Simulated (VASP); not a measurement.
Sr2AlO:

```
Sr Al O
1.0
     4.54648    0.00000    0.00000
     0.00000    4.54648    0.00000
     0.00000    0.00000    3.91962
Sr Al O
2 1 1
Direct
  0.50000 0.00000 0.00000
  0.00000 0.50000 0.00000
  0.00000 0.00000 0.00000
  0.50000 0.50000 0.50000
```

The cell was built from a structure type or drawn by symmetry, and may not be a known phase.

- Program: VASP 6.6.1
- Task: relaxation of cell and atoms
- Functional: PBE
- Potentials or basis: VASP PAW PBE potentials, release 64 (Sr_sv, Al, O)
- Cutoff: 600 eV
- k mesh: 4 × 4 × 5
- Occupations: gaussian, width 0.2 eV
- Spin: no spin polarisation

At the start: pressure 30.2 GPa; volume 20.26 Å³/atom.

Question: Where does the relaxation end?

Answer: Over 6 steps the energy falls by 1636.6 meV/atom and the volume is 28.06 Å³/atom (+38.5 %); space group P4/mmm (No. 123, to 0.1 Å) before and after.

The path:
```tsv
step	energy change (eV)	largest force (eV/Å)	pressure (GPa)	volume (Å³)
1	0.0000	0.0000	30.17	81.02
2	-6.2966	0.0000	-3.93	128.00
3	-6.4752	0.0000	-0.78	118.02
4	-6.4826	0.0000	-1.30	119.46
5	-6.5277	0.0000	-0.85	115.73
6	-6.5463	0.0000	-0.32	112.23
```

Final structure:
```
Sr Al O
1.0
     5.74117    0.00000    0.00000
     0.00000    5.74117    0.00000
     0.00000    0.00000    3.40491
Sr Al O
2 1 1
Cartesian
  2.8706 0.0000 0.0000
  0.0000 2.8706 0.0000
  0.0000 0.0000 0.0000
  2.8706 2.8706 1.7025
```

Caveat: the volume moved by over 15 % at a fixed basis, so the end points are rough; an odd number of electrons without spin polarisation forces a metal; a magnetic or distorted state may lie lower.

Run time: the PBE cell relaxation behind this (4 atoms in its input) took 6.5 min (wall time) on one MPI rank of Intel Xeon 8259CL. Command: `mpirun -np 1 vasp_std > vasp.out`. The host was shared, so the time is rough.
